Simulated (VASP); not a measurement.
# In4SbAs3 (P-4m2) in VASP: relaxation of cell and atoms with PBE

Aim: the relaxation of cell and atoms of In4SbAs3 with PBE.

All numbers are computed with VASP 6.6.1; they aren't measurements. Logs are shortened: lines on timing, memory, paths and dates and some standing lists are left out, and cuts for length are marked.

## 1. The cell of the first run

The structure is tetragonal, space group P-4m2 (No. 115). Conventional cell: a = 4.480 Å, b = 4.480 Å, c = 12.466 Å, α = 90.00°, β = 90.00°, γ = 90.00°. Within 3.6 Å of In (site symmetry 2mm) lie 2 As at 2.70 Å and 2 Sb at 2.83 Å. Within 3.6 Å of In (site symmetry 2mm) lie 4 As at 2.70 Å. Sb (site symmetry -4m2) has 4 In at 2.83 Å within 3.7 Å. Within 3.6 Å of As (site symmetry 2mm) lie 4 In at 2.70 Å. As (site symmetry -4m2) has 4 In at 2.70 Å within 3.6 Å.

## 2. Relaxation of cell and atoms, PBE

INCAR reads:

```
PREC = Accurate
ENCUT = 600
EDIFF = 1E-7
ISMEAR = 0
SIGMA = 0.1
LREAL = False
LASPH = True
NELM = 60
ALGO = Fast
ISIF = 3
LWAVE = False
LCHARG = False
GGA = PE
IBRION = 2
NSW = 100
EDIFFG = -0.01
```

KPOINTS reads:

```
regular mesh
0
Gamma
  8 8 4
```

POSCAR reads:

```
In4SbAs3
1.0
    4.4795281080      0.0000000000      0.0000000000
    0.0000000000      4.4795281080      0.0000000000
    0.0000000000      0.0000000000     12.4658973716
In Sb As
4 1 3
Direct
    0.5000000000      0.0000000000      0.8617192146
    0.0000000000      0.5000000000      0.1382807854
    0.5000000000      0.0000000000      0.3795192355
    0.0000000000      0.5000000000      0.6204807645
    0.0000000000      0.0000000000      0.0000000000
    0.5000000000      0.5000000000      0.2588483129
    0.0000000000      0.0000000000      0.5000000000
    0.5000000000      0.5000000000      0.7411516871
```

Potentials or basis: VASP PAW PBE potentials, release 64 (In_d, Sb, As).

On the command line:

```
$ cat potpaw_PBE.64/In_d/POTCAR potpaw_PBE.64/Sb/POTCAR potpaw_PBE.64/As/POTCAR > POTCAR
$ mpirun -np 1 vasp_std > vasp.out
```

OUTCAR:

```text
PREC = Accurate
   ENCUT = 600
   EDIFF = 1E-7
   ISMEAR = 0
   LREAL = False
   LASPH = True
   NELM = 60
   ISIF = 3
   GGA = PE
   IBRION = 2
   NSW = 100
   EDIFFG = -0.01

 ion  position               nearest neighbor table
   1  0.500  0.000  0.862-   8 2.70   8 2.70   5 2.83   5 2.83
   2  0.000  0.500  0.138-   6 2.70   6 2.70   5 2.83   5 2.83
   3  0.500  0.000  0.380-   7 2.70   7 2.70   6 2.70   6 2.70
   4  0.000  0.500  0.620-   7 2.70   7 2.70   8 2.70   8 2.70
   5  0.000  0.000  0.000-   1 2.83   2 2.83   2 2.83   1 2.83
   6  0.500  0.500  0.259-   2 2.70   2 2.70   3 2.70   3 2.70
   7  0.000  0.000  0.500-   3 2.70   4 2.70   4 2.70   3 2.70
   8  0.500  0.500  0.741-   1 2.70   1 2.70   4 2.70   4 2.70

  LATTYP: Found a simple tetragonal cell.
 ALAT       =     4.4795281080
 C/A-ratio  =     2.7828595046

  Lattice vectors:

 A1 = (   4.4795281080,   0.0000000000,   0.0000000000)
 A2 = (   0.0000000000,   4.4795281080,   0.0000000000)
 A3 = (   0.0000000000,   0.0000000000,  12.4658973716)

Analysis of symmetry for initial positions (statically):
=====================================================================
 Subroutine PRICEL returns:
 Original cell was already a primitive cell.

 Routine SETGRP: Setting up the symmetry group for a
 simple tetragonal supercell.

 Subroutine GETGRP returns: Found  8 space group operations
 (whereof  8 operations were pure point group operations)
 out of a pool of 16 trial point group operations.

The static configuration has the point symmetry D_2d.

Analysis of symmetry for dynamics (positions and initial velocities):
=====================================================================
 Subroutine PRICEL returns:
 Original cell was already a primitive cell.

 Routine SETGRP: Setting up the symmetry group for a
 simple tetragonal supercell.

 Subroutine GETGRP returns: Found  8 space group operations
 (whereof  8 operations were pure point group operations)
 out of a pool of 16 trial point group operations.

The dynamic configuration has the point symmetry D_2d.

 Subroutine INISYM returns: Found  8 space group operations
 (whereof  8 operations are pure point group operations),
 and found     1 'primitive' translations

----------------------------------------------------------------------------------------
[... 112 lines left out ...]
   ISYM   =      2    0-nonsym 1-usesym 2-fastsym
   POTIM  = 0.5000    time-step for ionic-motion
   TEBEG  =    0.0;   TEEND  =   0.0 temperature during run
   PSTRESS=    0.0 pullay stress
   NELECT =      72.0000    total number of electrons
   NUPDOWN=      -1.0000    fix difference up-down
   EMIN   =  10.00;   EMAX   =-10.00  energy-range for DOS
   EFERMI =   0.00;   METHOD = LEGACY
   ISMEAR =     0;   SIGMA  =   0.10  broadening in eV -4-tet -1-fermi 0-gaus
   EFERMI_NEDOS =   21; number of points for ismear=-14 and -15
   IALGO  =     68    algorithm
   IMIX   =      4    mixing-type and parameters
     AMIX     =   0.40;   BMIX     =  1.00
     AMIX_MAG =   1.60;   BMIX_MAG =  1.00
  volume/ion in A,a.u.               =      31.27       211.01
  Fermi-wavevector in a.u.,A,eV,Ry     =   1.080910  2.042624 15.896598  1.168367
  Thomas-Fermi vector in A             =   2.216913
   LORBIT       =      0    0 simple, 1 ext, 2 COOP (PROOUT), +10 PAW based schemes
   GGA     = PE    functional components
   LHFCALC =     F    Hartree Fock is set to
   AEXX    =    0.0000 exact exchange contribution
   IVDW    =     0    specifies the selected vdW correction
   LEPSILON=     F    determine dielectric tensor
   LRPA    =     F    only Hartree local field effects (RPA)
 conjugate gradient relaxation of ions
 non-spin polarized calculation
 RMM-DIIS sequential band-by-band and
 Gauss-broadening in eV      SIGMA  =   0.10
  energy-cutoff  :      600.00
  volume of cell :      250.14
 maximum number of plane-waves:      8432
 NGX is ok and might be reduce to    36

--------------------------------------- Ionic step        1  -------------------------------------------

 number of electron      72.0000027 magnetization

 Free energy of the ion-electron system (eV)
  ---------------------------------------------------
  ext. energy  EPLUGINS =         0.00000000
  ---------------------------------------------------
  free energy    TOTEN  =       -29.98958439 eV

  energy without entropy =      -29.98868790  energy(sigma->0) =      -29.98913615

------------------------ aborting loop because EDIFF is reached ----------------------------------------

  FORCE on cell =-STRESS in cart. coord.  units (eV):
  Direction    XX          YY          ZZ          XY          YZ          ZX
  --------------------------------------------------------------------------------------
  -------------------------------------------------------------------------------------
  Total       -0.2107115     -0.2107115      0.4896892      0.0000000      0.0000000      0.0000000
  in kB       -1.3496177     -1.3496177      3.1364838      0.0000000      0.0000000      0.0000000
  external PRESSURE =       0.1457495 kB  Pullay stress =       0.0000000 kB
[... 155 lines left out ...]
--------------------------------------- Ionic step        5  -------------------------------------------

 number of electron      72.0000013 magnetization

 Free energy of the ion-electron system (eV)
  ---------------------------------------------------
  ext. energy  EPLUGINS =         0.00000000
  ---------------------------------------------------
  free energy    TOTEN  =       -29.99317141 eV

  energy without entropy =      -29.99228298  energy(sigma->0) =      -29.99272720

 E-fermi :   4.1299     XC(G=0):  -8.6896

 val. band max:        4.0817790653   @ k =   0.0000   0.0000   0.0000
 cond. band min:       4.5214916660   @ k =   0.5000   0.0000   0.0000
 fundamental gap:      0.4397126007
 Fermi energy:         4.1298917657

 k-point     1 :       0.0000    0.0000    0.0000
  band No.  band energies     occupation
      1     -10.4530      2.00000
      2     -10.3956      2.00000
      3     -10.3574      2.00000
      4     -10.3339      2.00000
      5     -10.3339      2.00000
      6     -10.3163      2.00000
[... 1093 lines left out ...]
     42       7.7960      0.00000
     43       8.0859      0.00000

 [... further k-points ...]

------------------------ aborting loop because EDIFF is reached ----------------------------------------

  FORCE on cell =-STRESS in cart. coord.  units (eV):
  Direction    XX          YY          ZZ          XY          YZ          ZX
  --------------------------------------------------------------------------------------
  -------------------------------------------------------------------------------------
  Total        0.0282905      0.0282905      0.0402879      0.0000000      0.0000000     -0.0000000
  in kB        0.1811809      0.1811809      0.2580157      0.0000000      0.0000000     -0.0000000
  external PRESSURE =       0.2067925 kB  Pullay stress =       0.0000000 kB
[... 23 lines left out ...]
  FREE ENERGIE OF THE ION-ELECTRON SYSTEM (eV)
  ---------------------------------------------------
  free  energy   TOTEN  =       -29.9931714144 eV

  energy  without entropy=      -29.9922829828  energy(sigma->0) =      -29.99272720

 reached required accuracy - stopping structural energy minimisation
```

OSZICAR:

```text
N       E                     dE             d eps       ncg     rms          rms(c)
DAV:   1     0.704610228469E+03    0.70461E+03   -0.34174E+04  3870   0.197E+03
[... 62 lines left out ...]
RMM:   3    -0.299931732004E+02    0.30158E-04   -0.16959E-04  3936   0.106E-01    0.776E-03
RMM:   4    -0.299931721744E+02    0.10260E-05   -0.37535E-05  5051   0.445E-02    0.604E-03
RMM:   5    -0.299931733706E+02   -0.11961E-05   -0.11552E-05  4843   0.198E-02    0.985E-03
RMM:   6    -0.299931734799E+02   -0.10933E-06   -0.14514E-06  3750   0.746E-03    0.129E-02
RMM:   7    -0.299931723227E+02    0.11572E-05   -0.66012E-07  3496   0.719E-03    0.820E-03
RMM:   8    -0.299931713843E+02    0.93840E-06   -0.27039E-07  2584   0.297E-03    0.546E-03
RMM:   9    -0.299931714144E+02   -0.30114E-07   -0.65471E-08  2243   0.220E-03
   5 F= -.29993171E+02 E0= -.29992727E+02  d E =-.619633E-04
```

CONTCAR:

```text
In4SbAs3
   1.00000000000000
     4.4580141292241260    0.0000000000000000    0.0000000000000000
     0.0000000000000000    4.4580141292241260    0.0000000000000000
     0.0000000000000000    0.0000000000000000   12.5879777401552655
  In              Sb              As
     4     1     3
Direct
     0.5000000000000000    0.0000000000000000    0.8619900625563023
     0.0000000000000000    0.5000000000000000    0.1380099374436979
     0.5000000000000000    0.0000000000000000    0.3796758380186125
     0.0000000000000000    0.5000000000000000    0.6203241619813874
     0.0000000000000000    0.0000000000000000    0.0000000000000000
     0.5000000000000000    0.5000000000000000    0.2589575647200650
     0.0000000000000000    0.0000000000000000    0.5000000000000000
     0.5000000000000000    0.5000000000000000    0.7410424352799349

  0.00000000E+00  0.00000000E+00  0.00000000E+00
  0.00000000E+00  0.00000000E+00  0.00000000E+00
  0.00000000E+00  0.00000000E+00  0.00000000E+00
  0.00000000E+00  0.00000000E+00  0.00000000E+00
  0.00000000E+00  0.00000000E+00  0.00000000E+00
  0.00000000E+00  0.00000000E+00  0.00000000E+00
  0.00000000E+00  0.00000000E+00  0.00000000E+00
  0.00000000E+00  0.00000000E+00  0.00000000E+00
```

It took 41 min on 1 thread of Oxide Virtual Turin-like, shared host; peak memory 0.72 GiB.

Results:

```yaml
Free_energy: -29.9932 eV
Relaxed_volume: 31.27 Å³/atom
Relaxed_cell: a = 4.458 Å, b = 4.458 Å, c = 12.588 Å, α = 90.00°, β = 90.00°, γ = 90.00°
Space_group_after_relaxing_to_0.1_Å: P-4m2 (No. 115)
Energy_gained_by_relaxing: 0.4 meV/atom
Ionic_steps: 5
Pressure_after_relaxing: 0.0 GPa
Largest_force_after_relaxing: 0.008 eV/Å
Band_gap_on_the_k_mesh: zero (filled and empty bands touch)
```

Forces in eV/Å, atoms in the order of the input:
```
In   0.000  0.000 -0.005
In   0.000  0.000  0.005
In   0.000  0.000 -0.004
In   0.000  0.000  0.004
Sb   0.000  0.000  0.000
As   0.000  0.000 -0.008
As   0.000  0.000  0.000
As   0.000  0.000  0.008
```

Step by step:
| step | energy change (eV) | largest force (eV/Å) | pressure (GPa) | volume (Å³) |
| --- | --- | --- | --- | --- |
| 1 | 0.0000 | 0.0248 | 0.01 | 250.14 |
| 2 | -0.0018 | 0.0129 | -0.01 | 250.24 |
| 3 | -0.0035 | 0.0153 | -0.04 | 250.47 |
| 4 | -0.0036 | 0.0043 | 0.08 | 250.04 |
| 5 | -0.0036 | 0.0076 | 0.02 | 250.17 |

Final structure:
```
CELL_PARAMETERS angstrom
4.45801 0.00000 0.00000
0.00000 4.45801 0.00000
0.00000 0.00000 12.58798
ATOMIC_POSITIONS crystal
In 0.50000 0.00000 0.86199
In 0.00000 0.50000 0.13801
In 0.50000 0.00000 0.37968
In 0.00000 0.50000 0.62032
Sb 0.00000 0.00000 0.00000
As 0.50000 0.50000 0.25896
As 0.00000 0.00000 0.50000
As 0.50000 0.50000 0.74104
```

Levels at points of the mesh, in eV from the Fermi level:
| k point | band 34 | band 35 | band 36 | band 37 | band 38 | band 39 |
| --- | --- | --- | --- | --- | --- | --- |
| (0.00, 0.00, 0.00) | -0.73 | -0.13 | -0.05 | -0.05 | 1.48 | 1.64 |
| (0.50, 0.00, 0.00) | -1.02 | -1.01 | -0.46 | 0.39 | 0.70 | 1.95 |
| (0.50, 0.50, 0.00) | -2.20 | -2.20 | -2.11 | 1.41 | 1.54 | 1.72 |
| (0.00, 0.00, 0.50) | -0.77 | -0.34 | -0.34 | 1.21 | 1.22 | 1.54 |
| (0.50, 0.00, 0.50) | -1.24 | -1.23 | -0.46 | 1.27 | 1.36 | 1.43 |
| (0.50, 0.50, 0.50) | -2.46 | -2.43 | -2.33 | 2.21 | 2.30 | 2.34 |

Caveat: semilocal functionals underestimate gaps, and a narrow one can read as zero; spin-orbit coupling is left out, which moves the levels of the heavy elements.

The gap in the log of VASP goes by the Fermi energy; the results here count the filled bands.